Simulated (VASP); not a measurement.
# Cu3Te3As (P6/mmm) in VASP: a series of runs

The runs below take Cu3Te3As through single point, with PBE.

All numbers are computed with VASP 6.6.1; they aren't measurements. Logs are shortened: lines on timing, memory, paths and dates and some standing lists are left out, and cuts for length are marked.

### Step 1. The cell of the first run

It takes space group P6/mmm (No. 191, hexagonal). Conventional cell: a = 5.477 Å, b = 5.477 Å, c = 5.484 Å, α = 90.00°, β = 90.00°, γ = 120.00°. Cu (site symmetry mmm) has 2 As at 2.74 Å and 4 Cu at 2.74 Å and 4 Te at 3.17 Å within 3.6 Å. Within 4.2 Å of Te (site symmetry -6m2) lie 6 Te at 3.16 Å and 6 Cu at 3.17 Å and 6 As at 4.19 Å. Within 3.6 Å of Te (site symmetry 6/mmm) lie 2 As at 2.74 Å and 6 Te at 3.16 Å. Within 3.6 Å of As (site symmetry 6/mmm) lie 6 Cu at 2.74 Å and 2 Te at 2.74 Å.

The cell was generated, and may not be a known phase.

### Step 2. Single point, PBE

INCAR

```
PREC = Accurate
ENCUT = 600
EDIFF = 1E-6
ISMEAR = 0
SIGMA = 0.2
LREAL = F
LASPH = T
NELM = 120
ALGO = Normal
ISIF = 2
LWAVE = F
LCHARG = F
GGA = PE
NBANDS = 37
GGA_COMPAT = F
```

KPOINTS

```
regular mesh
0
Gamma
  4 4 3
```

POSCAR

```
Cu3Te3As
1.0
    5.4771764857      0.0000000000      0.0000000000
   -2.7385882429      4.7433739777      0.0000000000
    0.0000000000      0.0000000000      5.4836857505
Cu Te As
3 3 1
Direct
    0.5000000000      0.0000000000      0.5000000000
    0.0000000000      0.5000000000      0.5000000000
    0.5000000000      0.5000000000      0.5000000000
    0.3333333333      0.6666666667      0.0000000000
    0.6666666667      0.3333333333      0.0000000000
    0.0000000000      0.0000000000      0.0000000000
    0.0000000000      0.0000000000      0.5000000000
```

Potentials or basis: VASP PAW PBE potentials, release 64 (Cu, Te, As).

Started as:

```sh
cat potpaw_PBE.64/Cu/POTCAR potpaw_PBE.64/Te/POTCAR potpaw_PBE.64/As/POTCAR > POTCAR
mpirun -np 1 vasp_std > vasp.out
```

OUTCAR:

```text
PREC = Accurate
   ENCUT = 600
   EDIFF = 1E-6
   ISMEAR = 0
   LREAL = F
   LASPH = T
   NELM = 120
   ISIF = 2
   GGA = PE

 ion  position               nearest neighbor table
   1  0.500  0.000  0.500-   7 2.74   7 2.74   2 2.74   2 2.74   3 2.74   3 2.74   5 3.17   5 3.17
                             4 3.17   4 3.17
   2  0.000  0.500  0.500-   3 2.74   3 2.74   1 2.74   1 2.74   7 2.74   7 2.74   5 3.17   5 3.17
                             4 3.17   4 3.17
   3  0.500  0.500  0.500-   2 2.74   2 2.74   7 2.74   7 2.74   1 2.74   1 2.74   5 3.17   5 3.17
                             4 3.17   4 3.17
   4  0.333  0.667  0.000-   5 3.16   6 3.16   5 3.16   6 3.16   6 3.16   5 3.16   2 3.17   2 3.17
                             1 3.17   1 3.17   3 3.17   3 3.17
   5  0.667  0.333  0.000-   4 3.16   6 3.16   4 3.16   6 3.16   6 3.16   4 3.16   2 3.17   2 3.17
                             1 3.17   1 3.17   3 3.17   3 3.17
   6  0.000  0.000  0.000-   7 2.74   7 2.74   4 3.16   5 3.16   5 3.16   4 3.16   5 3.16   4 3.16

   7  0.000  0.000  0.500-   1 2.74   1 2.74   3 2.74   3 2.74   2 2.74   2 2.74   6 2.74   6 2.74

  LATTYP: Found a hexagonal cell.
 ALAT       =     5.4771764857
 C/A-ratio  =     1.0011884344

  Lattice vectors:

 A1 = (   5.4771764857,   0.0000000000,   0.0000000000)
 A2 = (  -2.7385882429,   4.7433739777,   0.0000000000)
 A3 = (   0.0000000000,   0.0000000000,   5.4836857505)

Analysis of symmetry for initial positions (statically):
=====================================================================
 Subroutine PRICEL returns:
 Original cell was already a primitive cell.

 Routine SETGRP: Setting up the symmetry group for a
 hexagonal supercell.

 Subroutine GETGRP returns: Found 24 space group operations
 (whereof 24 operations were pure point group operations)
 out of a pool of 24 trial point group operations.

The static configuration has the point symmetry D_6h.

Analysis of symmetry for dynamics (positions and initial velocities):
=====================================================================
 Subroutine PRICEL returns:
 Original cell was already a primitive cell.

 Routine SETGRP: Setting up the symmetry group for a
 hexagonal supercell.

 Subroutine GETGRP returns: Found 24 space group operations
 (whereof 24 operations were pure point group operations)
 out of a pool of 24 trial point group operations.

The dynamic configuration has the point symmetry D_6h.

 Subroutine INISYM returns: Found 24 space group operations
 (whereof 24 operations are pure point group operations),
 and found     1 'primitive' translations

----------------------------------------------------------------------------------------

                                     Primitive cell

  volume of cell :     142.4678

  direct lattice vectors                    reciprocal lattice vectors
     5.477176486  0.000000000  0.000000000     0.182575822  0.105410200  0.000000000
    -2.738588243  4.743373978  0.000000000     0.000000000  0.210820400  0.000000000
     0.000000000  0.000000000  5.483685751     0.000000000  0.000000000  0.182359100

  length of vectors
     5.477176486  5.477176486  5.483685751     0.210820400  0.210820400  0.182359100

  position of ions in fractional coordinates (direct lattice)
     0.500000000  0.000000000  0.500000000
     0.000000000  0.500000000  0.500000000
     0.500000000  0.500000000  0.500000000
     0.333333333  0.666666667  0.000000000
     0.666666667  0.333333333  0.000000000
     0.000000000  0.000000000  0.000000000
     0.000000000  0.000000000  0.500000000

  ion indices of the primitive-cell ions
   primitive index   ion index
                 1           1
                 2           2
                 3           3
                 4           4
                 5           5
                 6           6
                 7           7

----------------------------------------------------------------------------------------

 KPOINTS: regular mesh

Automatic generation of k-mesh.
 Grid dimensions read from file:
 generate k-points for:    4    4    3

 Generating k-lattice:

  Cartesian coordinates                     Fractional coordinates (reciprocal lattice)
     0.045643956  0.026352550  0.000000000     0.250000000  0.000000000  0.000000000
     0.000000000  0.052705100  0.000000000     0.000000000  0.250000000  0.000000000
     0.000000000  0.000000000  0.060786367     0.000000000  0.000000000  0.333333333

  Length of vectors
     0.052705100  0.052705100  0.060786367

  Shift w.r.t. Gamma in fractional coordinates (k-lattice)
     0.000000000  0.000000000  0.000000000

 Subroutine IBZKPT returns following result:
 ===========================================

 Found      8 irreducible k-points:

 Following reciprocal coordinates:
            Coordinates               Weight
  0.000000  0.000000  0.000000      1.000000
  0.250000  0.000000  0.000000      6.000000
  0.500000  0.000000  0.000000      3.000000
  0.250000  0.250000  0.000000      6.000000
  0.000000  0.000000  0.333333      2.000000
  0.250000  0.000000  0.333333     12.000000
  0.500000  0.000000  0.333333      6.000000
  0.250000  0.250000  0.333333     12.000000
   k-points           NKPTS =      8   k-points in BZ     NKDIM =      8   number of bands    NBANDS=     37
   number of dos      NEDOS =    301   number of ions     NIONS =      7
   total plane-waves  NPLWV = 110592
   dimension x,y,z NGX =    48 NGY =   48 NGZ =   48
   dimension x,y,z NGXF=    96 NGYF=   96 NGZF=   96
   ions per type =               3   3   1
   NGX,Y,Z   is equivalent  to a cutoff of  14.57, 14.57, 14.55 a.u.
   NGXF,Y,Z  is equivalent  to a cutoff of  29.14, 29.14, 29.10 a.u.
 SYSTEM =  unknown system
   PREC   = accura    normal or accurate (medium, high low for compatibility)
   ISTART =      0    job   : 0-new  1-cont  2-samecut
   ICHARG =      2    charge: 1-file 2-atom 10-const
   ISPIN  =      1    spin polarized calculation?
   LNONCOLLINEAR =      F non collinear calculations
   LSORBIT =      F    spin-orbit coupling
   LASPH  =      T    aspherical Exc in radial PAW
   ENCUT  =  600.0 eV  44.10 Ry    6.64 a.u.  10.94 10.94 10.95*2*pi/ulx,y,z
   NELM   =    120;   NELMIN=  2; NELMDL= -5     # of ELM steps
   EDIFF  = 0.1E-05   stopping-criterion for ELM
   LREAL  =      F    real-space projection
   EDIFFG = 0.1E-04   stopping-criterion for IOM
   NSW    =      0    number of steps for IOM
   IBRION =     -1    ionic relax: 0-MD 1-quasi-New 2-CG
   NFREE  =      0    steps in history (QN), initial steepest desc. (CG)
   ISIF   =      2    stress and relaxation
   ISYM   =      2    0-nonsym 1-usesym 2-fastsym
   POTIM  = 0.5000    time-step for ionic-motion
   TEBEG  =    0.0;   TEEND  =   0.0 temperature during run
   PSTRESS=    0.0 pullay stress
   NELECT =      56.0000    total number of electrons
   NUPDOWN=      -1.0000    fix difference up-down
   EMIN   =  10.00;   EMAX   =-10.00  energy-range for DOS
   EFERMI =   0.00;   METHOD = LEGACY
   ISMEAR =     0;   SIGMA  =   0.20  broadening in eV -4-tet -1-fermi 0-gaus
   EFERMI_NEDOS =   21; number of points for ismear=-14 and -15
   IALGO  =     38    algorithm
   IMIX   =      4    mixing-type and parameters
     AMIX     =   0.40;   BMIX     =  1.00
     AMIX_MAG =   1.60;   BMIX_MAG =  1.00
  volume/ion in A,a.u.               =      20.35       137.35
  Fermi-wavevector in a.u.,A,eV,Ry     =   1.199219  2.266196 19.566906  1.438127
  Thomas-Fermi vector in A             =   2.335088
   LORBIT       =      0    0 simple, 1 ext, 2 COOP (PROOUT), +10 PAW based schemes
   GGA     = PE    functional components
   LHFCALC =     F    Hartree Fock is set to
   AEXX    =    0.0000 exact exchange contribution
   IVDW    =     0    specifies the selected vdW correction
   LEPSILON=     F    determine dielectric tensor
   LRPA    =     F    only Hartree local field effects (RPA)
 non-spin polarized calculation
 Gauss-broadening in eV      SIGMA  =   0.20
  energy-cutoff  :      600.00
  volume of cell :      142.47
 maximum number of plane-waves:      4776
 NGX is ok and might be reduce to    48

 number of electron      56.0000022 magnetization

 Free energy of the ion-electron system (eV)
  ---------------------------------------------------
  ext. energy  EPLUGINS =         0.00000000
  ---------------------------------------------------
  free energy    TOTEN  =       -23.17127869 eV

  energy without entropy =      -23.03377814  energy(sigma->0) =      -23.10252842

 E-fermi :   7.6597     XC(G=0): -10.7505

 val. band max:        7.6560603693   @ k =   0.2500   0.2500   0.0000
 cond. band min:       7.7006277195   @ k =   0.2500   0.2500   0.3333
 fundamental gap:      0.0445673502
 Fermi energy:         7.6596506093

 k-point     1 :       0.0000    0.0000    0.0000
  band No.  band energies     occupation
      1      -6.8619      2.00000
      2      -3.8008      2.00000
      3      -2.4072      2.00000
      4      -1.5984      2.00000
      5       1.2467      2.00000
      6       2.4173      2.00000
[... 29 lines left out ...]
     36      11.2415      0.00000
     37      12.1711      0.00000

 k-point     2 :       0.2500    0.0000    0.0000
  band No.  band energies     occupation
      1      -6.4989      2.00000
      2      -4.1295      2.00000
      3      -3.0568      2.00000
      4      -1.7483      2.00000
      5       1.2363      2.00000
      6       1.4642      2.00000
[... 29 lines left out ...]
     36      13.2152      0.00000
     37      13.2427      0.00000
[... 198 lines left out ...]
     36      13.1203      0.00000
     37      13.3001      0.00000

 k-point     8 :       0.2500    0.2500    0.3333
  band No.  band energies     occupation
      1      -5.5669      2.00000
      2      -4.3719      2.00000
      3      -3.9011      2.00000
      4      -3.2086      2.00000
      5       1.7986      2.00000
      6       2.3815      2.00000
[... 29 lines left out ...]
     36      12.6607      0.00000
     37      13.1494      0.00000

------------------------ aborting loop because EDIFF is reached ----------------------------------------

  FORCE on cell =-STRESS in cart. coord.  units (eV):
  Direction    XX          YY          ZZ          XY          YZ          ZX
  --------------------------------------------------------------------------------------
  -------------------------------------------------------------------------------------
  Total        0.0284969      0.0284969      0.1681502     -0.0000000     -0.0000000      0.0000000
  in kB        0.3204726      0.3204726      1.8909991     -0.0000000     -0.0000000      0.0000000
  external PRESSURE =       0.8439814 kB  Pullay stress =       0.0000000 kB

 VOLUME and BASIS-vectors are now :
 -----------------------------------------------------------------------------
  energy-cutoff  :      600.00
  volume of cell :      142.47
      direct lattice vectors                 reciprocal lattice vectors
     5.477176486  0.000000000  0.000000000     0.182575822  0.105410200  0.000000000
    -2.738588243  4.743373978  0.000000000     0.000000000  0.210820400  0.000000000
     0.000000000  0.000000000  5.483685751     0.000000000  0.000000000  0.182359100

 POSITION                                       TOTAL-FORCE (eV/Angst)
 -----------------------------------------------------------------------------------
      2.73859      0.00000      2.74184         0.000000      0.000000      0.000000
     -1.36929      2.37169      2.74184         0.000000      0.000000      0.000000
      1.36929      2.37169      2.74184         0.000000      0.000000      0.000000
     -0.00000      3.16225      0.00000        -0.000000      0.000000      0.000000
      2.73859      1.58112      0.00000         0.000000     -0.000000      0.000000
      0.00000      0.00000      0.00000         0.000000      0.000000      0.000000
      0.00000      0.00000      2.74184         0.000000      0.000000      0.000000
 -----------------------------------------------------------------------------------
    total drift:                                0.000000     -0.000000     -0.000000

  FREE ENERGIE OF THE ION-ELECTRON SYSTEM (eV)
  ---------------------------------------------------
  free  energy   TOTEN  =       -23.1712786889 eV

  energy  without entropy=      -23.0337781449  energy(sigma->0) =      -23.10252842
```

It took 1.8 min on 1 thread of Intel Xeon 8481C, shared host; peak memory 0.34 GiB.

What came out:

| Quantity | Value |
| --- | --- |
| Free energy | -23.1713 eV |
| Pressure | 0.1 GPa |
| Band gap on the k mesh | zero (bands 28 and 29 overlap by 0.34 eV) |

Levels at points of the mesh, in eV from the Fermi level:
| k point | band 26 | band 27 | band 28 | band 29 | band 30 | band 31 |
| --- | --- | --- | --- | --- | --- | --- |
| (0.00, 0.00, 0.00) | -1.65 | -1.39 | -1.07 | 0.20 | 1.26 | 3.20 |
| (0.50, 0.00, 0.00) | -1.04 | -0.78 | -0.75 | -0.02 | 0.06 | 0.62 |

Caveat: the k points lie up to 0.38 Å⁻¹ apart; semilocal functionals underestimate gaps, and a narrow one can read as zero; spin-orbit coupling is left out, which moves the levels of the heavy elements.

### Step 3. Single point, PBE

This run uses another cell than the first one, of 36.91 Å³/atom.

INCAR is that of step 2.

KPOINTS

```
regular mesh
0
Gamma
  3 3 3
```

POSCAR

```
Cu3Te3As
1.0
    8.3466650143      0.0000000036      0.0000000000
   -4.1733325102      7.2284239375      0.0000000000
    0.0000000000      0.0000000000      4.2822081719
Cu Te As
3 3 1
Direct
    0.3333333333      0.6666666667      0.0000000000
    0.6666666667      0.3333333333      0.0000000000
    0.0000000000      0.0000000000      0.5000000000
    0.5000000000      0.0000000000      0.0000000000
    0.0000000000      0.5000000000      0.0000000000
    0.5000000000      0.5000000000      0.0000000000
    0.0000000000      0.0000000000      0.0000000000
```

Potentials or basis: VASP PAW PBE potentials, release 64 (Cu, Te, As).

Started as:

```sh
cat potpaw_PBE.64/Cu/POTCAR potpaw_PBE.64/Te/POTCAR potpaw_PBE.64/As/POTCAR > POTCAR
mpirun -np 1 vasp_std > vasp.out
```

It took 100 s on 1 thread of Intel Xeon 8481C, shared host; peak memory 0.46 GiB.

It converged, with:

| Quantity | Value |
| --- | --- |
| Free energy | -20.5680 eV |
| Pressure | 0.2 GPa |
| Band gap on the k mesh | zero (bands 28 and 29 overlap by 1.15 eV) |

Stress tensor (GPa, compression positive):
```
0.28 0.00 0.00
0.00 0.28 0.00
0.00 0.00 0.04
```

Levels at points of the mesh, in eV from the Fermi level:
```
           k point  band 25  band 26  band 27  band 28  band 29  band 30  band 31  band 32
(0.00, 0.00, 0.00)    -0.66    -0.45    -0.15     0.67     0.67     0.93     0.93     1.96
```

Caveat: the k points lie up to 0.49 Å⁻¹ apart, too coarse for converged energies and pressures of a metal; spin-orbit coupling is left out, which moves the levels of the heavy elements.

The gap in the log of VASP goes by the Fermi energy; the results here count the filled bands.